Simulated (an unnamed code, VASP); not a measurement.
One calculation of Zn4W, two programs

```xyz
5
Lattice="-2.6752 2.6752 2.6752 2.6752 -2.6752 2.6752 2.6752 2.6752 -2.6752" Properties=species:S:1:pos:R:3 pbc="T T T"
Zn    1.3376    1.3376   -1.3376
Zn   -1.3376    1.3376    1.3376
Zn    1.3376   -1.3376    1.3376
Zn    1.3376    1.3376    1.3376
W     0.0000    0.0000    0.0000
```

Change from the starting cell: species swapped into the Hg4Pt type (Im-3m, No. 229).

Alike in both runs: task relaxation of cell and atoms; functional PBE; k mesh 4 × 4 × 4; occupations gaussian, width 0.1 eV; no spin polarisation.

```csv
,VASP,unnamed code
version,VASP 6.6.1,unnamed code
potentials or method,"VASP PAW PBE potentials, release 64 (Zn, W_sv), cutoff 600 eV","scalar-relativistic, plane waves, PAW"
valence electrons in the cell,62,62
```

```tsv
	VASP	unnamed code	unnamed code less VASP
gap on the k mesh at the Fermi level, each at its own relaxed structure (eV)	none	none	-
relaxed volume (Å³/atom)	21.37	21.30	-0.073
relaxed cell length with the largest relative difference (Å)	5.178	5.172	-0.0059
```

A gap of «none» marks a metal or a gap that the smearing closes.

The k mesh is coarse, so the values compare programs but aren't converged. Spin-orbit coupling is off throughout. Noted on VASP's run: the volume moved by over 15 %.

Cost of the runs:

- unnamed code: 22 s of wall time on 1 thread of an Arm Neoverse V1, started by `dft run input.yaml --threads 1 --pin off --max-ram 2560MiB --backend cpu --events-out ev --progress --plain --runs-dir out`.

Each run was timed once on a host shared with other jobs, which can slow it. The unnamed code's time covers its whole relaxation, of 8 steps. The unnamed code was a development build.
